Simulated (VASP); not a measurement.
# Si16C (a cell with a defect) in VASP: notebook

Runs on Si16C (a cell with a defect). Level: PBE. Tasks: single point.

Everything below comes from runs of VASP 6.6.1. Logs are shortened: lines on timing, memory, paths and dates and some standing lists are left out, and cuts for length are marked.

## Step 1: The cell of the first run

The cell holds a defect, 17 atoms: a = 7.679 Å, b = 7.679 Å, c = 7.679 Å, α = 60.00°, β = 60.00°, γ = 60.00°.

## Step 2: Single point, PBE, collinear spin

INCAR

```
PREC     = Accurate       # precision mode
ENCUT    = 520            # plane-wave cutoff, eV
EDIFF    = 1E-6           # SCF threshold, eV
ISMEAR   = -1             # smearing method
SIGMA    = 0.05           # smearing width, eV
LREAL    = F              # projectors in reciprocal space
LASPH    = T              # aspherical terms in the spheres
NELM     = 200            # most SCF steps
ALGO     = Normal         # electronic algorithm
ISIF     = 2              # what is computed and relaxed
LWAVE    = F              # write WAVECAR
LCHARG   = F              # write CHGCAR
ISPIN    = 2              # spin polarisation
MAGMOM   = 0 0 0 0 0 0 0 0 0 0 0 0 0 0 0 0 1 # initial moments
LORBIT   = 11             # projections on sites
GGA      = PE             # functional
NBANDS   = 52             # bands
GGA_COMPAT= F
```

KPOINTS

```
Automatic mesh
0
Gamma
  2 2 2
```

POSCAR

```
Si16C
1.0
    0.0000000000      5.4300000000      5.4300000000
    5.4300000000      0.0000000000      5.4300000000
    5.4300000000      5.4300000000      0.0000000000
Si C
16 1
Direct
    0.0246593002      0.0076058932     -0.1430386740
    0.0537108656      0.1237476980      0.0655524862
   -0.1142633517      0.0143738490      0.4956261510
    0.1158747698      0.1882504604      0.4353222836
   -0.0108379374      0.5062523020      0.0031215470
    0.1885819521      0.6840147330      0.0749723757
    0.0486464088      0.5207458564      0.4435635359
    0.0723112339      0.6949815838      0.6406353591
    0.4786095764     -0.0515745856      0.1991068140
    0.6863996317      0.1230294659      0.0774677716
    0.5060405157     -0.0108287293      0.5129650092
    0.5283149171      0.1077440147      0.7429742173
    0.5543646409      0.5210681400     -0.0479005525
    0.6351289134      0.6053867403      0.1714088398
    0.4333701657      0.4793738490      0.5920810313
    0.6812983425      0.6421454880      0.5562338858
    0.3276243094      0.0731675875      0.9966482505
```

Potentials or basis: VASP PAW PBE potentials, release 64 (Si, C).

Command:

```
> cat potpaw_PBE.64/Si/POTCAR potpaw_PBE.64/C/POTCAR > POTCAR
> mpirun -np 1 vasp_std > vasp.out
```

OUTCAR:

```text
PREC = Accurate
   ENCUT = 520
   EDIFF = 1E-6
   ISMEAR = -1
   LREAL = F
   LASPH = T
   NELM = 200
   ISIF = 2
   ISPIN = 2
   LORBIT = 11
   GGA = PE

 ion  position               nearest neighbor table
   1  0.025  0.008  0.857-  10 2.28   6 2.32   2 2.32   4 2.67
   2  0.054  0.124  0.066-  17 1.77   1 2.32   5 2.54   3 2.71  10 2.78   6 2.97
   3  0.886  0.014  0.496-   8 2.16  12 2.42   4 2.46   2 2.71  11 2.95
   4  0.116  0.188  0.435-   7 2.37   3 2.46   1 2.67   9 2.76  11 2.82
   5  0.989  0.506  0.003-  14 2.25   8 2.32   2 2.54   6 2.86
   6  0.189  0.684  0.075-  13 2.32   1 2.32   7 2.34   5 2.86   2 2.97
   7  0.049  0.521  0.444-  16 2.30   6 2.34   4 2.37   8 2.58
   8  0.072  0.695  0.641-   3 2.16   5 2.32  15 2.36   7 2.58
   9  0.479  0.948  0.199-  17 1.97  10 2.15  14 2.36  11 2.70   4 2.76  12 2.96  16 3.10
  10  0.686  0.123  0.077-   9 2.15   1 2.28  13 2.50  11 2.74   2 2.78
  11  0.506  0.989  0.513-  16 2.24  12 2.46   9 2.70  10 2.74   4 2.82   3 2.95
  12  0.528  0.108  0.743-  17 1.77  15 2.34   3 2.42  11 2.46   9 2.96
  13  0.554  0.521  0.952-   6 2.32  16 2.48  14 2.49  10 2.50
  14  0.635  0.605  0.171-   5 2.25   9 2.36  13 2.49  15 2.67
  15  0.433  0.479  0.592-  12 2.34   8 2.36  16 2.60  14 2.67
  16  0.681  0.642  0.556-  11 2.24   7 2.30  13 2.48  15 2.60   9 3.10
  17  0.328  0.073  0.997-  12 1.77   2 1.77   9 1.97

  LATTYP: Found a face centered cubic cell.
 ALAT       =    10.8600000000

  Lattice vectors:

 A1 = (   0.0000000000,   5.4300000000,   5.4300000000)
 A2 = (   5.4300000000,   0.0000000000,   5.4300000000)
 A3 = (   5.4300000000,   5.4300000000,   0.0000000000)

Analysis of symmetry for initial positions (statically):
=====================================================================
 Subroutine PRICEL returns:
 Original cell was already a primitive cell.

 Routine SETGRP: Setting up the symmetry group for a
 face centered cubic supercell.

 Subroutine GETGRP returns: Found  1 space group operations
 (whereof  1 operations were pure point group operations)
 out of a pool of 48 trial point group operations.

The static configuration has the point symmetry C_1 .

Analysis of symmetry for dynamics (positions and initial velocities):
=====================================================================
 Subroutine PRICEL returns:
 Original cell was already a primitive cell.

 Routine SETGRP: Setting up the symmetry group for a
 face centered cubic supercell.

 Subroutine GETGRP returns: Found  1 space group operations
 (whereof  1 operations were pure point group operations)
 out of a pool of 48 trial point group operations.

The dynamic configuration has the point symmetry C_1 .

Analysis of structural, dynamic, and magnetic symmetry:
=====================================================================
 Subroutine PRICEL returns:
 Original cell was already a primitive cell.

 Routine SETGRP: Setting up the symmetry group for a
 face centered cubic supercell.

 Subroutine GETGRP returns: Found  1 space group operations
 (whereof  1 operations were pure point group operations)
 out of a pool of 48 trial point group operations.

The overall configuration has the point symmetry C_1 .

 Subroutine INISYM returns: Found  1 space group operations
 (whereof  1 operations are pure point group operations),
 and found     1 'primitive' translations

----------------------------------------------------------------------------------------

                                     Primitive cell

  volume of cell :     320.2060

  direct lattice vectors                    reciprocal lattice vectors
     0.000000000  5.430000000  5.430000000    -0.092081031  0.092081031  0.092081031
     5.430000000  0.000000000  5.430000000     0.092081031 -0.092081031  0.092081031
     5.430000000  5.430000000  0.000000000     0.092081031  0.092081031 -0.092081031

  length of vectors
     7.679179644  7.679179644  7.679179644     0.159489025  0.159489025  0.159489025

  position of ions in fractional coordinates (direct lattice)
     0.024659300  0.007605893  0.856961326
     0.053710866  0.123747698  0.065552486
     0.885736648  0.014373849  0.495626151
     0.115874770  0.188250460  0.435322284
     0.989162063  0.506252302  0.003121547
[... 75 lines left out ...]
   NGX,Y,Z   is equivalent  to a cutoff of  12.99, 12.99, 12.99 a.u.
   NGXF,Y,Z  is equivalent  to a cutoff of  25.98, 25.98, 25.98 a.u.
 SYSTEM =  unknown system
   PREC   = accura    normal or accurate (medium, high low for compatibility)
   ISTART =      0    job   : 0-new  1-cont  2-samecut
   ICHARG =      2    charge: 1-file 2-atom 10-const
   ISPIN  =      2    spin polarized calculation?
   LNONCOLLINEAR =      F non collinear calculations
   LSORBIT =      F    spin-orbit coupling
   LASPH  =      T    aspherical Exc in radial PAW
   ENCUT  =  520.0 eV  38.22 Ry    6.18 a.u.  14.28 14.28 14.28*2*pi/ulx,y,z
[... 22 lines left out ...]
  volume/ion in A,a.u.               =      18.84       127.11
  Fermi-wavevector in a.u.,A,eV,Ry     =   0.976715  1.845724 12.979587  0.953973
  Thomas-Fermi vector in A             =   2.107356
   LORBIT       =     11    0 simple, 1 ext, 2 COOP (PROOUT), +10 PAW based schemes
   GGA     = PE    functional components
   LHFCALC =     F    Hartree Fock is set to
   AEXX    =    0.0000 exact exchange contribution
   IVDW    =     0    specifies the selected vdW correction
   LEPSILON=     F    determine dielectric tensor
   LRPA    =     F    only Hartree local field effects (RPA)
 spin polarized calculation
  energy-cutoff  :      520.00
  volume of cell :      320.21
 maximum number of plane-waves:      8646
 NGX is ok and might be reduce to    60

 number of electron      67.9999999 magnetization      -0.0016016

 number of electron      67.9999999 magnetization       0.0000033

 Free energy of the ion-electron system (eV)
  ---------------------------------------------------
  ext. energy  EPLUGINS =         0.00000000
  ---------------------------------------------------
  free energy    TOTEN  =       -85.88028853 eV

  energy without entropy =      -85.82205522  energy(sigma->0) =      -85.85117187

 E-fermi :   6.2687     XC(G=0):  -9.6951

 val. band max:        6.2449006179   @ k =   0.0000   0.5000   0.0000
 cond. band min:       6.2861270265   @ k =   0.5000   0.0000   0.0000
 fundamental gap:      0.0412264086
 Fermi energy:         6.2687030222

 spin component 1

 k-point     1 :       0.0000    0.0000    0.0000
  band No.  band energies     occupation
      1      -7.0127      1.00000
      2      -5.2075      1.00000
      3      -3.9543      1.00000
      4      -3.8614      1.00000
      5      -3.3122      1.00000
      6      -3.0749      1.00000
[... 381 lines left out ...]
     45       9.6426      0.00000
     46       9.8318      0.00000
 Fermi energy:         6.2687030222

 spin component 2

 k-point     1 :       0.0000    0.0000    0.0000
  band No.  band energies     occupation
      1      -7.0127      1.00000
      2      -5.2075      1.00000
      3      -3.9544      1.00000
      4      -3.8614      1.00000
      5      -3.3122      1.00000
      6      -3.0749      1.00000
[... 381 lines left out ...]
     45       9.6426      0.00000
     46       9.8318      0.00000
 [bands above 46 left out]

------------------------ aborting loop because EDIFF is reached ----------------------------------------

  FORCE on cell =-STRESS in cart. coord.  units (eV):
  Direction    XX          YY          ZZ          XY          YZ          ZX
  --------------------------------------------------------------------------------------
  -------------------------------------------------------------------------------------
  Total       -3.1472732      1.8209513      4.5037581     -8.6583069      1.7344669      0.8303270
  in kB      -15.7476423      9.1112808     22.5349269    -43.3225563      8.6785486      4.1546101
  external PRESSURE =       5.2995218 kB  Pullay stress =       0.0000000 kB

 VOLUME and BASIS-vectors are now :
 -----------------------------------------------------------------------------
  energy-cutoff  :      520.00
  volume of cell :      320.21
      direct lattice vectors                 reciprocal lattice vectors
     0.000000000  5.430000000  5.430000000    -0.092081031  0.092081031  0.092081031
     5.430000000  0.000000000  5.430000000     0.092081031 -0.092081031  0.092081031
     5.430000000  5.430000000  0.000000000     0.092081031  0.092081031 -0.092081031

 POSITION                                       TOTAL-FORCE (eV/Angst)
 -----------------------------------------------------------------------------------
      4.69460      4.78720      0.17520        -0.681886     -0.426725      0.549125
      1.02790      0.64760      0.96360         1.725371     -0.138815     -0.009958
      2.76930      7.50080      4.88760         0.308092     -1.923919      1.366013
      3.38600      2.99300      1.65140        -0.323057      1.360203     -0.250885
      2.76590      5.38810      8.12010         0.004760      1.285980      0.229321
      4.12130      1.43110      4.73820        -0.891030     -0.612808     -1.068986
[... 9 lines left out ...]
      6.50720      6.71980      7.18630         0.149511      0.433482     -2.265607
      5.80910      7.19080      2.17630         0.321718      2.792504     -0.281917
 -----------------------------------------------------------------------------------
    total drift:                                0.000028      0.000055     -0.000040

  FREE ENERGIE OF THE ION-ELECTRON SYSTEM (eV)
  ---------------------------------------------------
  free  energy   TOTEN  =       -85.8802885260 eV

  energy  without entropy=      -85.8220552188  energy(sigma->0) =      -85.85117187

 total charge

# of ion       s       p       d       tot
------------------------------------------
    1        0.786   0.876   0.000   1.662
    2        0.778   0.868   0.000   1.646
    3        0.791   0.851   0.000   1.642
    4        0.822   0.747   0.000   1.569
    5        0.789   0.847   0.000   1.636
    6        0.770   0.871   0.000   1.640
[... 9 lines left out ...]
   16        0.761   0.896   0.000   1.656
   17        0.903   1.554   0.000   2.456
--------------------------------------------------
tot         13.395  15.315   0.000  28.710

 magnetization (x)

# of ion       s       p       d       tot
------------------------------------------
    1        0.000   0.000   0.000   0.000
    2        0.000  -0.000   0.000  -0.000
    3        0.000   0.000   0.000   0.000
    4        0.000  -0.000   0.000  -0.000
    5       -0.000  -0.000   0.000  -0.000
    6       -0.000  -0.000   0.000  -0.000
[... 9 lines left out ...]
   16        0.000   0.000   0.000   0.000
   17       -0.000   0.000   0.000   0.000
--------------------------------------------------
tot         -0.000   0.000   0.000   0.000
```

Run time: 12 min. Hardware: 1 thread of Oxide Virtual Turin-like, shared host; peak memory 0.7 GiB.

Results:

```yaml
Free_energy: -85.8803 eV
Pressure: 0.5 GPa
Largest_force: 3.394 eV/Å
Band_gap_on_the_k_mesh: zero (filled and empty bands overlap)
Net_moment: 0.00 μB per cell
Valence_electrons_inside_the_program's_atomic_spheres: Si 1.66, 1.65, 1.64, 1.57, 1.70, 1.68, 1.60, 1.67, 1.61 (each value once); C 2.46
```

Forces on the atoms (eV/Å):
```
Si  -0.682 -0.427  0.549
Si   1.725 -0.139 -0.010
Si   0.308 -1.924  1.366
Si  -0.323  1.360 -0.251
Si   0.005  1.286  0.229
Si  -0.891 -0.613 -1.069
Si   0.504 -0.001  0.613
Si  -1.864  1.708 -1.209
Si  -0.102 -2.365 -2.432
Si   1.886  0.083  1.791
Si   0.504 -1.201  1.210
Si  -0.931 -1.092  0.723
Si  -0.403  0.536  0.233
Si   0.671 -0.116 -1.620
Si  -0.878 -0.321  2.424
Si   0.150  0.433 -2.266
C    0.322  2.793 -0.282
```

Levels at points of the mesh, in eV from the Fermi level:
Spin up:
```tsv
k point	band 30	band 31	band 32	band 33	band 34	band 35	band 36	band 37	band 38	band 39
(0.00, 0.00, 0.00)	-0.97	-0.71	-0.67	-0.38	-0.23	-0.04	0.07	0.28	0.49	0.62
(0.50, 0.00, 0.00)	-1.57	-1.19	-0.75	-0.23	0.02	0.11	0.20	0.70	0.80	1.23
(0.00, 0.50, 0.00)	-1.51	-1.10	-1.02	-0.56	-0.02	0.08	0.68	0.83	1.14	1.27
(0.00, 0.00, 0.50)	-1.60	-1.08	-0.93	-0.60	-0.35	-0.20	0.58	0.61	0.84	1.20
(0.50, 0.50, 0.50)	-1.45	-1.24	-1.04	-0.81	-0.11	0.13	0.34	0.65	0.83	0.96
(0.50, 0.50, 0.00)	-1.43	-1.14	-0.94	-0.86	-0.30	0.22	0.71	1.00	1.07	1.35
(0.00, 0.50, 0.50)	-1.60	-1.15	-0.89	-0.63	-0.09	0.30	0.53	1.06	1.41	1.50
(0.50, 0.00, 0.50)	-1.36	-1.33	-1.17	-0.82	0.39	0.41	0.58	0.84	1.15	1.19
```
Spin down:
| k point | band 31 | band 32 | band 33 | band 34 | band 35 | band 36 | band 37 | band 38 |
| --- | --- | --- | --- | --- | --- | --- | --- | --- |
| (0.00, 0.00, 0.00) | -0.71 | -0.67 | -0.38 | -0.23 | -0.04 | 0.07 | 0.28 | 0.49 |
| (0.50, 0.00, 0.00) | -1.19 | -0.75 | -0.23 | 0.02 | 0.11 | 0.20 | 0.70 | 0.80 |
| (0.00, 0.50, 0.00) | -1.10 | -1.02 | -0.56 | -0.02 | 0.08 | 0.68 | 0.83 | 1.14 |
| (0.00, 0.00, 0.50) | -1.08 | -0.93 | -0.60 | -0.35 | -0.20 | 0.58 | 0.61 | 0.84 |
| (0.50, 0.50, 0.50) | -1.24 | -1.04 | -0.81 | -0.11 | 0.13 | 0.34 | 0.65 | 0.83 |
| (0.50, 0.50, 0.00) | -1.14 | -0.94 | -0.86 | -0.30 | 0.22 | 0.71 | 1.00 | 1.07 |
| (0.00, 0.50, 0.50) | -1.15 | -0.89 | -0.63 | -0.09 | 0.30 | 0.53 | 1.06 | 1.41 |
| (0.50, 0.00, 0.50) | -1.33 | -1.17 | -0.82 | 0.39 | 0.41 | 0.58 | 0.84 | 1.15 |

Caveat: the k points lie up to 0.50 Å⁻¹ apart, too coarse for converged energies and pressures of a metal; the atoms stand as in a frame of molecular dynamics.

## Step 3: Single point, PBE, collinear spin

INCAR

```
SYSTEM = Si16C
ALGO = Normal
EDIFF = 1E-6
ENCUT = 520
GGA = PE
GGA_COMPAT = .FALSE.
ISIF = 2
ISMEAR = -1
ISPIN = 2
LASPH = .TRUE.
LCHARG = .TRUE.
LELF = .TRUE.
LORBIT = 11
LREAL = .FALSE.
LVHAR = .TRUE.
LWAVE = .FALSE.
MAGMOM = 0 0 0 0 0 0 0 0 0 0 0 0 0 0 0 0 1
NBANDS = 52
NELM = 200
PREC = Accurate
SIGMA = 0.05
```

KPOINTS

```
k-points
0
G
  2 2 2
  0 0 0
```

POSCAR

```
Si16C
1.0
    0.0000000000      5.4300000000      5.4300000000
    5.4300000000      0.0000000000      5.4300000000
    5.4300000000      5.4300000000      0.0000000000
Si C
16 1
Direct
    0.0370349908      0.0170165746     -0.1564272560
    0.0299907919      0.1579650092      0.0846316759
   -0.1307366483      0.0669613260      0.4426887661
    0.0943646409      0.2195580110      0.3795580110
    0.0027348066      0.4977440147      0.0312062615
    0.1995119705      0.6922375691      0.0748158379
    0.0648158379      0.5193830571      0.4345027624
    0.1002670350      0.6619060773      0.6414640884
    0.4685451197     -0.0840147330      0.2286740331
    0.6823204420      0.1452486188      0.0695395948
    0.5162154696     -0.0057550645      0.4726058932
    0.4952670350      0.1166482505      0.7621178637
    0.5605616943      0.4986279926     -0.0448710866
    0.6150276243      0.5602209945      0.2173664825
    0.4754880295      0.5000736648      0.5608839779
    0.6867863720      0.5965285451      0.5920534070
    0.2902209945      0.0637384899      1.0651381215
```

Potentials or basis: VASP PAW PBE potentials, release 64 (Si, C).

Command:

```
> cat potpaw_PBE.64/Si/POTCAR potpaw_PBE.64/C/POTCAR > POTCAR
> mpirun -np 1 vasp_std > vasp.out
```

It took 12 min on 1 thread of Oxide Virtual Turin-like, shared host; peak memory 0.71 GiB.

The run converged. Its results:

```yaml
Free_energy: -85.3183 eV
Pressure: 0.1 GPa
Largest_force: 4.362 eV/Å
Band_gap_on_the_k_mesh: zero (filled and empty bands overlap)
Net_moment: 0.00 μB per cell
Valence_electrons_inside_the_program's_atomic_spheres: Si 1.59, 1.74, 1.62, 1.57, 1.61, 1.63, 1.58, 1.65, 1.55, 1.54, 1.69, 1.66, 1.70 (each value once); C 2.43
```

Forces in eV/Å, atoms in the order of the input:
```
Si   0.557  0.044  0.465
Si  -0.692 -2.949 -0.932
Si   0.690  1.311 -2.285
Si   0.319  1.337  1.099
Si   0.910 -0.569  0.290
Si  -0.645 -1.029 -0.522
Si   0.812  0.485 -0.604
Si  -0.040 -0.667 -0.093
Si   0.096 -1.103  0.014
Si  -1.093  0.967 -1.583
Si   0.428  0.435  0.005
Si   0.037 -0.591  0.145
Si   1.932  0.111  0.324
Si  -2.115 -1.035  1.899
Si   0.301  0.470 -2.631
Si   0.726 -0.060  1.957
C   -2.224  2.841  2.452
```

Stress tensor (GPa, compression positive):
```
-1.61 -1.33 -1.02
-1.33  0.65  0.76
-1.02  0.76  1.24
```

Levels at points of the mesh, in eV from the Fermi level:
Spin up:
| k point | band 31 | band 32 | band 33 | band 34 | band 35 | band 36 | band 37 | band 38 |
| --- | --- | --- | --- | --- | --- | --- | --- | --- |
| (0.00, 0.00, 0.00) | -0.82 | -0.68 | -0.39 | -0.20 | 0.14 | 0.25 | 0.47 | 0.65 |
| (0.50, 0.00, 0.00) | -1.15 | -0.67 | -0.22 | -0.09 | 0.15 | 0.53 | 0.81 | 0.93 |
| (0.00, 0.50, 0.00) | -1.24 | -0.61 | -0.49 | -0.31 | 0.25 | 0.57 | 0.61 | 1.06 |
| (0.00, 0.00, 0.50) | -0.95 | -0.67 | -0.56 | -0.27 | -0.15 | 0.85 | 1.03 | 1.11 |
| (0.50, 0.50, 0.50) | -1.06 | -0.91 | -0.47 | -0.18 | -0.06 | 0.55 | 0.69 | 0.97 |
| (0.50, 0.50, 0.00) | -1.13 | -0.90 | -0.51 | -0.01 | 0.44 | 0.62 | 0.90 | 1.04 |
| (0.00, 0.50, 0.50) | -1.05 | -0.83 | -0.48 | 0.04 | 0.40 | 0.87 | 0.96 | 1.32 |
| (0.50, 0.00, 0.50) | -1.26 | -0.88 | -0.68 | 0.00 | 0.24 | 0.75 | 1.05 | 1.18 |
Spin down:
| k point | band 32 | band 33 | band 34 | band 35 | band 36 | band 37 |
| --- | --- | --- | --- | --- | --- | --- |
| (0.00, 0.00, 0.00) | -0.68 | -0.39 | -0.20 | 0.14 | 0.25 | 0.47 |
| (0.50, 0.00, 0.00) | -0.67 | -0.22 | -0.09 | 0.15 | 0.53 | 0.81 |
| (0.00, 0.50, 0.00) | -0.61 | -0.49 | -0.31 | 0.25 | 0.57 | 0.61 |
| (0.00, 0.00, 0.50) | -0.67 | -0.56 | -0.27 | -0.15 | 0.85 | 1.03 |
| (0.50, 0.50, 0.50) | -0.91 | -0.47 | -0.18 | -0.06 | 0.55 | 0.69 |
| (0.50, 0.50, 0.00) | -0.90 | -0.51 | -0.01 | 0.44 | 0.62 | 0.90 |
| (0.00, 0.50, 0.50) | -0.83 | -0.48 | 0.04 | 0.40 | 0.87 | 0.96 |
| (0.50, 0.00, 0.50) | -0.88 | -0.68 | 0.00 | 0.24 | 0.75 | 1.05 |

Caveat: the k points lie up to 0.50 Å⁻¹ apart; the atoms stand as in a frame of molecular dynamics.

The gap in the log of VASP goes by the Fermi energy; the results here count the filled bands.